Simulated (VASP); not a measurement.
# Co (Fm-3m) in VASP: further runs

The runs below take Co through single point, with PBE.

All numbers are computed with VASP 6.6.1; they aren't measurements. Logs are shortened: lines on timing, memory, paths and dates and some standing lists are left out, and cuts for length are marked.

### 1 The cell of the first run

The structure is cubic, space group Fm-3m (No. 225). The conventional cell has a = 3.577 Å, b = 3.577 Å, c = 3.577 Å, α = 90.00°, β = 90.00°, γ = 90.00°. Within 3.3 Å of Co (site symmetry m-3m) lie 12 Co at 2.53 Å.

This isn't the form of Co at room conditions, which is hcp.

### 2 Single point, PBE

The input, INCAR:

```
PREC = Accurate ; ENCUT = 520
EDIFF = 1E-7 ; ISMEAR = -1
SIGMA = 0.05 ; LREAL = False
LASPH = True ; NELM = 100
ALGO = Normal ; ISIF = 2
LWAVE = False ; LCHARG = False
GGA = PE ; ISYM = 0
NBANDS = 16
```

The input, KPOINTS:

```
regular mesh
0
Gamma
  12 7 10
```

The input, POSCAR:

```
Co
1.0
    0.0000000000     -1.7885000000     -1.7885000000
   -3.5770000000     -1.7885000000     -1.7885000000
    0.0000000000      1.7885000000     -1.7885000000
Co
2
Direct
    0.0000000000      0.0000000000      0.0000000000
    0.0000000000      0.5000000000      0.5000000000
```

Potentials or basis: VASP PAW PBE potentials, release 64 (Co).

On the command line:

```console
$ cat potpaw_PBE.64/Co/POTCAR > POTCAR
$ mpirun -np 1 vasp_std > vasp.out
```

OUTCAR:

```text
PREC = Accurate
   ENCUT = 520
   EDIFF = 1E-7
   ISMEAR = -1
   LREAL = False
   LASPH = True
   NELM = 100
   ISIF = 2
   GGA = PE
   ISYM = 0

 ion  position               nearest neighbor table
   1  0.000  0.000  0.000-   2 2.53   2 2.53   2 2.53   2 2.53   2 2.53   2 2.53   2 2.53   2 2.53

   2  0.000  0.500  0.500-   1 2.53   1 2.53   1 2.53   1 2.53   1 2.53   1 2.53   1 2.53   1 2.53

IMPORTANT INFORMATION: All symmetrisations will be switched off!
NOSYMM: (Re-)initialisation of all symmetry stuff for point group C_1.

----------------------------------------------------------------------------------------

                                     Primitive cell

  volume of cell :      22.8837

  direct lattice vectors                    reciprocal lattice vectors
     0.000000000 -1.788500000 -1.788500000     0.279563880 -0.279563880 -0.279563880
    -3.577000000 -1.788500000 -1.788500000    -0.279563880  0.000000000  0.000000000
     0.000000000  1.788500000 -1.788500000     0.000000000  0.279563880 -0.279563880

  length of vectors
     2.529320956  4.380912405  2.529320956     0.484218845  0.279563880  0.395363031

  position of ions in fractional coordinates (direct lattice)
     0.000000000  0.000000000  0.000000000
     0.000000000  0.500000000  0.500000000

  ion indices of the primitive-cell ions
   primitive index   ion index
                 1           1
                 2           2

----------------------------------------------------------------------------------------

 KPOINTS: regular mesh

Automatic generation of k-mesh.
 Grid dimensions read from file:
 generate k-points for:   12    7   10

 Generating k-lattice:

  Cartesian coordinates                     Fractional coordinates (reciprocal lattice)
     0.023296990 -0.023296990 -0.023296990     0.083333333  0.000000000  0.000000000
    -0.039937697  0.000000000  0.000000000     0.000000000  0.142857143  0.000000000
     0.000000000  0.027956388 -0.027956388     0.000000000  0.000000000  0.100000000

  Length of vectors
     0.040351570  0.039937697  0.039536303

  Shift w.r.t. Gamma in fractional coordinates (k-lattice)
     0.000000000  0.000000000  0.000000000

 -----------------------------------------------------------------------------
|                                                                             |
|           W    W    AA    RRRRR   N    N  II  N    N   GGGG   !!!           |
|           W    W   A  A   R    R  NN   N  II  NN   N  G    G  !!!           |
|           W    W  A    A  R    R  N N  N  II  N N  N  G       !!!           |
|           W WW W  AAAAAA  RRRRR   N  N N  II  N  N N  G  GGG   !            |
|           WW  WW  A    A  R   R   N   NN  II  N   NN  G    G                |
|           W    W  A    A  R    R  N    N  II  N    N   GGGG   !!!           |
|                                                                             |
|     Your reciprocal lattice and k-lattice belong to different lattice       |
|     classes:                                                                |
|                                                                             |
|        The reciprocal lattice is simple tetragonal,                         |
|        whereas your k-lattice is simple monoclinic.                         |
|                                                                             |
|     Results are often still useful ...                                      |
|                                                                             |
 -----------------------------------------------------------------------------

 WARNING: IBZKPT: internal override: KBLOWUP is changed to .FALSE.
      ... skipping the blow-up phase ...

 Subroutine IBZKPT returns following result:
 ===========================================

 Found    422 irreducible k-points:

 Following reciprocal coordinates:
            Coordinates               Weight
  0.000000  0.000000  0.000000      1.000000
  0.083333  0.000000  0.000000      2.000000
  0.166667  0.000000  0.000000      2.000000
  0.250000  0.000000  0.000000      2.000000
  0.333333  0.000000  0.000000      2.000000
  0.416667  0.000000  0.000000      2.000000
[... 16 lines left out ...]
  0.250000  0.285714  0.000000      2.000000
  0.333333  0.285714  0.000000      2.000000
 [... further k-points ...]
   k-points           NKPTS =    422   k-points in BZ     NKDIM =    422   number of bands    NBANDS=     16
   number of dos      NEDOS =    301   number of ions     NIONS =      2
   total plane-waves  NPLWV =  14400
   dimension x,y,z NGX =    20 NGY =   36 NGZ =   20
   dimension x,y,z NGXF=    40 NGYF=   72 NGZF=   40
   ions per type =               2
   NGX,Y,Z   is equivalent  to a cutoff of  13.15, 13.66, 13.15 a.u.
   NGXF,Y,Z  is equivalent  to a cutoff of  26.29, 27.32, 26.29 a.u.
 SYSTEM =  unknown system
   PREC   = accura    normal or accurate (medium, high low for compatibility)
   ISTART =      0    job   : 0-new  1-cont  2-samecut
   ICHARG =      2    charge: 1-file 2-atom 10-const
   ISPIN  =      1    spin polarized calculation?
   LNONCOLLINEAR =      F non collinear calculations
   LSORBIT =      F    spin-orbit coupling
   LASPH  =      T    aspherical Exc in radial PAW
   ENCUT  =  520.0 eV  38.22 Ry    6.18 a.u.   4.70  8.15  4.70*2*pi/ulx,y,z
   NELM   =    100;   NELMIN=  2; NELMDL= -5     # of ELM steps
   EDIFF  = 0.1E-06   stopping-criterion for ELM
   LREAL  =      F    real-space projection
   EDIFFG = 0.1E-05   stopping-criterion for IOM
   NSW    =      0    number of steps for IOM
   IBRION =     -1    ionic relax: 0-MD 1-quasi-New 2-CG
   NFREE  =      0    steps in history (QN), initial steepest desc. (CG)
   ISIF   =      2    stress and relaxation
   ISYM   =      0    0-nonsym 1-usesym 2-fastsym
   POTIM  = 0.5000    time-step for ionic-motion
   TEBEG  =    0.0;   TEEND  =   0.0 temperature during run
   PSTRESS=    0.0 pullay stress
   NELECT =      18.0000    total number of electrons
   NUPDOWN=      -1.0000    fix difference up-down
   EMIN   =  10.00;   EMAX   =-10.00  energy-range for DOS
   EFERMI =   0.00;   METHOD = LEGACY
   ISMEAR =    -1;   SIGMA  =   0.05  broadening in eV -4-tet -1-fermi 0-gaus
   EFERMI_NEDOS =   21; number of points for ismear=-14 and -15
   IALGO  =     38    algorithm
   IMIX   =      4    mixing-type and parameters
     AMIX     =   0.40;   BMIX     =  1.00
     AMIX_MAG =   1.60;   BMIX_MAG =  1.00
  volume/ion in A,a.u.               =      11.44        77.21
  Fermi-wavevector in a.u.,A,eV,Ry     =   1.511205  2.855763 31.072178  2.283741
  Thomas-Fermi vector in A             =   2.621293
   LORBIT       =      0    0 simple, 1 ext, 2 COOP (PROOUT), +10 PAW based schemes
   GGA     = PE    functional components
   LHFCALC =     F    Hartree Fock is set to
   AEXX    =    0.0000 exact exchange contribution
   IVDW    =     0    specifies the selected vdW correction
   LEPSILON=     F    determine dielectric tensor
   LRPA    =     F    only Hartree local field effects (RPA)
 non-spin polarized calculation
  energy-cutoff  :      520.00
  volume of cell :       22.88
 maximum number of plane-waves:       633
   NGX =  9   NGY = 17   NGZ =  9

 number of electron      18.0000004 magnetization

 Free energy of the ion-electron system (eV)
  ---------------------------------------------------
  ext. energy  EPLUGINS =         0.00000000
  ---------------------------------------------------
  free energy    TOTEN  =       -13.53206225 eV

  energy without entropy =      -13.48919906  energy(sigma->0) =      -13.51063066

 E-fermi :   9.3226     XC(G=0): -13.1117

 val. band max:        9.3215230061   @ k =   0.3333  -0.4286   0.1000
 cond. band min:       9.3273178884   @ k =   0.2500  -0.2857   0.4000
 fundamental gap:      0.0057948822
 Fermi energy:         9.3225617642

 k-point     1 :       0.0000    0.0000    0.0000
  band No.  band energies     occupation
      1       0.9078      2.00000
      2       5.1686      2.00000
      3       5.7561      2.00000
      4       7.6716      2.00000
      5       7.6738      2.00000
      6       7.6743      2.00000
[... 8 lines left out ...]
     15      24.0348      0.00000
     16      28.9614      0.00000

 k-point     2 :       0.0833    0.0000    0.0000
  band No.  band energies     occupation
      1       1.1725      2.00000
      2       5.2737      2.00000
      3       5.8475      2.00000
      4       7.5956      2.00000
      5       7.7353      2.00000
      6       7.7362      2.00000
[... 8 lines left out ...]
     15      24.4504      0.00000
     16      29.7400      0.00000

 k-point     3 :       0.1667    0.0000    0.0000
  band No.  band energies     occupation
      1       1.9372      2.00000
      2       5.5575      2.00000
      3       6.0958      2.00000
      4       7.4130      2.00000
      5       7.8603      2.00000
      6       7.8613      2.00000
[... 8 lines left out ...]
     15      25.6207      0.00000
     16      27.8256      0.00000

 k-point     4 :       0.2500    0.0000    0.0000
  band No.  band energies     occupation
      1       3.0830      2.00000
      2       5.7995      2.00000
      3       6.4757      2.00000
      4       7.2804      2.00000
      5       7.6448      2.00000
      6       7.8841      2.00000
[... 8 lines left out ...]
     15      23.9736      0.00000
     16      27.3771      0.00000
[... 324 lines left out ...]
 k-point    22 :       0.1667    0.2857    0.0000
  band No.  band energies     occupation
      1       1.7752      2.00000
      2       5.5513      2.00000
      3       6.0455      2.00000
      4       7.4424      2.00000
      5       7.8446      2.00000
      6       7.8452      2.00000
[... 8 lines left out ...]
     15      25.3743      0.00000
     16      28.5905      0.00000

 k-point    23 :       0.2500    0.2857    0.0000
  band No.  band energies     occupation
      1       2.4425      2.00000
      2       5.9079      2.00000
      3       6.2293      2.00000
      4       7.2599      2.00000
      5       7.8992      2.00000
      6       7.9310      2.00000
[... 8 lines left out ...]
     15      26.3873      0.00000
     16      27.4946      0.00000

 k-point    24 :       0.3333    0.2857    0.0000
  band No.  band energies     occupation
      1       3.5012      2.00000
      2       6.2560      2.00000
      3       6.4493      2.00000
      4       7.0753      2.00000
      5       7.4395      2.00000
      6       7.8027      2.00000
[... 8 lines left out ...]
     15      24.8898      0.00000
     16      26.9374      0.00000

 [... further k-points ...]

------------------------ aborting loop because EDIFF is reached ----------------------------------------

  FORCE on cell =-STRESS in cart. coord.  units (eV):
  Direction    XX          YY          ZZ          XY          YZ          ZX
  --------------------------------------------------------------------------------------
  -------------------------------------------------------------------------------------
  Total       -2.9520281     -3.0181861     -3.0181859      0.0114749      0.0118407      0.0114743
  in kB     -206.6827564   -211.3147284   -211.3147187      0.8034034      0.8290149      0.8033579
  external PRESSURE =    -209.7707345 kB  Pullay stress =       0.0000000 kB

 VOLUME and BASIS-vectors are now :
 -----------------------------------------------------------------------------
  energy-cutoff  :      520.00
  volume of cell :       22.88
      direct lattice vectors                 reciprocal lattice vectors
     0.000000000 -1.788500000 -1.788500000     0.279563880 -0.279563880 -0.279563880
    -3.577000000 -1.788500000 -1.788500000    -0.279563880  0.000000000  0.000000000
     0.000000000  1.788500000 -1.788500000     0.000000000  0.279563880 -0.279563880

 POSITION                                       TOTAL-FORCE (eV/Angst)
 -----------------------------------------------------------------------------------
      0.00000      0.00000      0.00000         0.000000     -0.000000     -0.000000
     -1.78850      0.00000     -1.78850        -0.000000      0.000000      0.000000
 -----------------------------------------------------------------------------------
    total drift:                               -0.000000     -0.000000      0.000000

  FREE ENERGIE OF THE ION-ELECTRON SYSTEM (eV)
  ---------------------------------------------------
  free  energy   TOTEN  =       -13.5320622531 eV

  energy  without entropy=      -13.4891990649  energy(sigma->0) =      -13.51063066
```

Run time: 83 s. Hardware: 1 thread of Intel Xeon Platinum 8559C (Emerald Rapids), shared host; peak memory 0.25 GiB.

What came out:

| Quantity | Value |
| --- | --- |
| Free energy | -13.5321 eV |
| Pressure | -21.0 GPa |
| Band gap on the k mesh | zero (bands 9 and 10 overlap by 1.04 eV) |

Levels at points of the mesh, in eV from the Fermi level:
| k point | band 6 | band 7 | band 8 | band 9 | band 10 | band 11 | band 12 | band 13 |
| --- | --- | --- | --- | --- | --- | --- | --- | --- |
| (0.00, 0.00, 0.00) | -1.65 | -0.50 | -0.49 | 0.26 | 0.48 | 0.48 | 2.70 | 9.72 |
| (0.50, 0.00, 0.00) | -1.70 | 0.01 | 0.01 | 0.28 | 0.28 | 0.28 | 0.28 | 6.38 |
| (0.00, 0.00, 0.50) | -2.11 | -0.98 | -0.98 | -0.52 | -0.52 | 1.76 | 1.76 | 11.78 |
| (0.50, 0.00, 0.50) | -2.39 | -0.58 | -0.58 | 0.48 | 0.48 | 8.07 | 8.07 | 8.07 |

Caveat: the cell stands under tension; the run has no spin polarisation. Spin polarisation is off, so any magnetic state and its effect on volume and gap are missing.

### 3 Single point, PBE, collinear spin, antiferromagnetic start

The input, INCAR:

```
SYSTEM = Co
PREC = Accurate
ENCUT = 520
EDIFF = 1E-7
ISMEAR = -1
SIGMA = 0.05
LREAL = .FALSE.
LASPH = .TRUE.
NELM = 150
ALGO = Normal
ISIF = 2
LWAVE = .FALSE.
LCHARG = .TRUE.
ISPIN = 2
MAGMOM = 3 -3
LORBIT = 11
LMAXMIX = 4
GGA = PE
LELF = .TRUE.
LVHAR = .TRUE.
ISYM = 0
NBANDS = 20
```

The input, KPOINTS:

```
Automatic mesh
0
G
  12 7 10
  0 0 0
```

POSCAR is that of step 2.

Potentials or basis: VASP PAW PBE potentials, release 64 (Co).

On the command line:

```console
$ cat potpaw_PBE.64/Co/POTCAR > POTCAR
$ mpirun -np 1 vasp_std > vasp.out
```

OUTCAR:

```text
SYSTEM = Co
   PREC = Accurate
   ENCUT = 520
   EDIFF = 1E-7
   ISMEAR = -1
   LREAL = .FALSE.
   LASPH = .TRUE.
   NELM = 150
   ISIF = 2
   ISPIN = 2
   LORBIT = 11
   GGA = PE
   ISYM = 0

 ion  position               nearest neighbor table
   1  0.000  0.000  0.000-   2 2.53   2 2.53   2 2.53   2 2.53   2 2.53   2 2.53   2 2.53   2 2.53

   2  0.000  0.500  0.500-   1 2.53   1 2.53   1 2.53   1 2.53   1 2.53   1 2.53   1 2.53   1 2.53

IMPORTANT INFORMATION: All symmetrisations will be switched off!
NOSYMM: (Re-)initialisation of all symmetry stuff for point group C_1.

----------------------------------------------------------------------------------------

                                     Primitive cell

  volume of cell :      22.8837

  direct lattice vectors                    reciprocal lattice vectors
     0.000000000 -1.788500000 -1.788500000     0.279563880 -0.279563880 -0.279563880
    -3.577000000 -1.788500000 -1.788500000    -0.279563880  0.000000000  0.000000000
     0.000000000  1.788500000 -1.788500000     0.000000000  0.279563880 -0.279563880

  length of vectors
[... 1272 lines left out ...]
------------------------ aborting loop because EDIFF is reached ----------------------------------------

  FORCE on cell =-STRESS in cart. coord.  units (eV):
  Direction    XX          YY          ZZ          XY          YZ          ZX
  --------------------------------------------------------------------------------------
  -------------------------------------------------------------------------------------
  Total       -2.9544298     -3.0207090     -3.0207091      0.0114826      0.0118792      0.0114827
  in kB     -206.8509052   -211.4913716   -211.4913776      0.8039410      0.8317093      0.8039454
  external PRESSURE =    -209.9445514 kB  Pullay stress =       0.0000000 kB

 VOLUME and BASIS-vectors are now :
 -----------------------------------------------------------------------------
  energy-cutoff  :      520.00
  volume of cell :       22.88
      direct lattice vectors                 reciprocal lattice vectors
     0.000000000 -1.788500000 -1.788500000     0.279563880 -0.279563880 -0.279563880
    -3.577000000 -1.788500000 -1.788500000    -0.279563880  0.000000000  0.000000000
     0.000000000  1.788500000 -1.788500000     0.000000000  0.279563880 -0.279563880

 POSITION                                       TOTAL-FORCE (eV/Angst)
 -----------------------------------------------------------------------------------
      0.00000      0.00000      0.00000         0.000000      0.000000     -0.000000
     -1.78850      0.00000     -1.78850        -0.000000     -0.000000      0.000000
 -----------------------------------------------------------------------------------
    total drift:                                0.000000      0.000000     -0.000000

  FREE ENERGIE OF THE ION-ELECTRON SYSTEM (eV)
  ---------------------------------------------------
  free  energy   TOTEN  =       -13.5320622618 eV

  energy  without entropy=      -13.4891993699  energy(sigma->0) =      -13.51063082

 total charge

# of ion       s       p       d       tot
------------------------------------------
    1        0.461   0.467   7.246   8.174
    2        0.461   0.467   7.246   8.174
--------------------------------------------------
tot          0.922   0.935  14.493  16.349

 magnetization (x)

# of ion       s       p       d       tot
------------------------------------------
    1       -0.000  -0.000  -0.001  -0.001
    2        0.000   0.000   0.001   0.001
--------------------------------------------------
tot         -0.000  -0.000   0.000   0.000
```

Run time: 26 min. Hardware: 1 thread of Intel Xeon Platinum 8559C (Emerald Rapids), shared host; peak memory 0.41 GiB.

What came out:

* Free energy: -13.5321 eV
* Pressure: -21.0 GPa
* Band gap on the k mesh: zero (filled and empty bands overlap)
* Net moment: 0.00 μB per cell
* Valence electrons inside the program's atomic spheres: Co 8.17

Levels at points of the mesh, in eV from the Fermi level:
Spin up:
```csv
k point,band 6,band 7,band 8,band 9,band 10,band 11,band 12,band 13
"(0.00, 0.00, 0.00)",-1.65,-0.50,-0.49,0.26,0.48,0.48,2.70,9.72
"(0.50, 0.00, 0.00)",-1.70,0.01,0.01,0.28,0.28,0.28,0.28,6.38
"(0.00, 0.00, 0.50)",-2.11,-0.98,-0.98,-0.52,-0.52,1.76,1.76,11.78
"(0.50, 0.00, 0.50)",-2.39,-0.58,-0.58,0.48,0.48,8.07,8.07,8.07
```
Spin down:
| k point | band 6 | band 7 | band 8 | band 9 | band 10 | band 11 | band 12 | band 13 |
| --- | --- | --- | --- | --- | --- | --- | --- | --- |
| (0.00, 0.00, 0.00) | -1.65 | -0.50 | -0.49 | 0.26 | 0.48 | 0.48 | 2.70 | 9.72 |
| (0.50, 0.00, 0.00) | -1.70 | 0.01 | 0.01 | 0.28 | 0.28 | 0.28 | 0.28 | 6.38 |
| (0.00, 0.00, 0.50) | -2.11 | -0.98 | -0.98 | -0.52 | -0.52 | 1.76 | 1.76 | 11.78 |
| (0.50, 0.00, 0.50) | -2.39 | -0.58 | -0.58 | 0.48 | 0.48 | 8.07 | 8.07 | 8.07 |

Caveat: the cell stands under tension.
